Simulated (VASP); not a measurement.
A run of VASP 6.6.1:

Contents of POSCAR:

```
Ga15CuHN16
1.0
    6.4372426918      0.0000000000      0.0000000000
   -3.2186213459      5.5748157015      0.0000000000
    0.0000000000      0.0000000000     10.4870679887
Ga N Cu H
15 16 1 1
Direct
    0.3457928002      0.1731303235      0.2413543026
    0.1659906239      0.3462834559      0.5055211062
    0.3362667397      0.1613626536      0.7496188609
    0.1682393314      0.3348983046      0.9998144358
    0.3372825626      0.6690041630      0.2489915959
    0.1626326344      0.8192512504      0.5051134615
    0.3385649289      0.6637784392      0.7522481046
    0.1683188639      0.8339837684      0.9988024501
    0.8372480605      0.1719797582      0.2520415932
    0.8359991488      0.1602482410      0.7515532308
    0.6698389339      0.3344567654      0.9976568413
    0.8379485376      0.6720781834      0.2479044733
    0.6671031151      0.8392083031      0.5008398782
    0.8329190637      0.6581228987      0.7505478627
    0.6688685042      0.8354422920      1.0007921676
    0.2736776110      0.1371722036      0.4267114895
    0.1710131965      0.3367296331      0.1880467873
    0.3349590198      0.1674341674      0.9390196384
    0.1707803593      0.3310239996      0.6911261343
    0.3362112521      0.6702497672      0.4383717698
    0.1722261953      0.8360546924      0.1864823464
    0.3363136698      0.6677535132      0.9392691502
    0.1674528351      0.8268957080      0.6911725704
    0.8335314613      0.1717952230      0.4413893547
    0.6758072540      0.3395981432      0.1864517314
    0.8365860591      0.1665660504      0.9395909566
    0.6670009851      0.3214315575      0.6942879635
    0.8368370029      0.6831589635      0.4322878283
    0.6700177006      0.8386053026      0.1886510793
    0.8351128581      0.6679008589      0.9390067734
    0.6696496331      0.8283834791      0.6893037523
    0.7098528917      0.3716914807      0.5109053467
    0.0939719406      0.0414001280      0.3953157019
```

File INCAR.step1:

```
SYSTEM = Ga15CuHN16
ALGO = Normal ; EDIFF = 1E-4
ENCUT = 520 ; GGA = PE
ISMEAR = -1 ; ISPIN = 2
LASPH = .TRUE. ; LCHARG = .FALSE.
LMAXMIX = 4 ; LREAL = Auto
LWAVE = .TRUE. ; MAGMOM = 0 0 0 0 0 0 0 0 0 0 0 0 0 0 0 0 0.01 0.01 0 0 0 0 0 0.18 0 0 0.1 0.05 0 0.01 0 0.58 0
NBANDS = 170 ; NELM = 150
NUPDOWN = 1.0 ; PREC = Accurate
SIGMA = 0.01
```

File INCAR.step2:

```
SYSTEM = Ga15CuHN16
ALGO = Normal ; EDIFF = 1E-6
ENCUT = 520 ; ISIF = 2
ISMEAR = -1 ; ISPIN = 2
ISTART = 1 ; LASPH = .TRUE.
LCHARG = .FALSE. ; LMAXMIX = 4
LMIXTAU = .TRUE. ; LORBIT = 11
LREAL = Auto ; LWAVE = .FALSE.
MAGMOM = 0 0 0 0 0 0 0 0 0 0 0 0 0 0 0 0 0.01 0.01 0 0 0 0 0 0.18 0 0 0.1 0.05 0 0.01 0 0.58 0 ; METAGGA = R2SCAN
NBANDS = 170 ; NELM = 150
NUPDOWN = 1.0 ; PREC = Accurate
SIGMA = 0.01
```

KPOINTS

```
Automatic mesh
0
Gamma
  1 1 1
  0.25 0.25 0.25
```

Potentials or basis: VASP PAW PBE potentials, release 64 (Ga_d, N, Cu, H).

Launch:

```console
$ cat potpaw_PBE.64/Ga_d/POTCAR potpaw_PBE.64/N/POTCAR potpaw_PBE.64/Cu/POTCAR potpaw_PBE.64/H/POTCAR > POTCAR
$ cp INCAR.step1 INCAR
$ mpirun -np 1 vasp_std > vasp.out
$ cp INCAR.step2 INCAR
$ mpirun -np 1 vasp_std > vasp.out
```

Hardware: 1 thread of Intel(R) Xeon(R) Platinum 8175M CPU @ 2.50GHz (Skylake/Cascade Lake), on a shared host.

Problem. Estimate the wall time of this run.

Solution. Run time: 110 min on 1 thread of Intel(R) Xeon(R) Platinum 8175M CPU @ 2.50GHz (Skylake/Cascade Lake) (shared host), peak memory 1 GiB. Counts: k points 6.
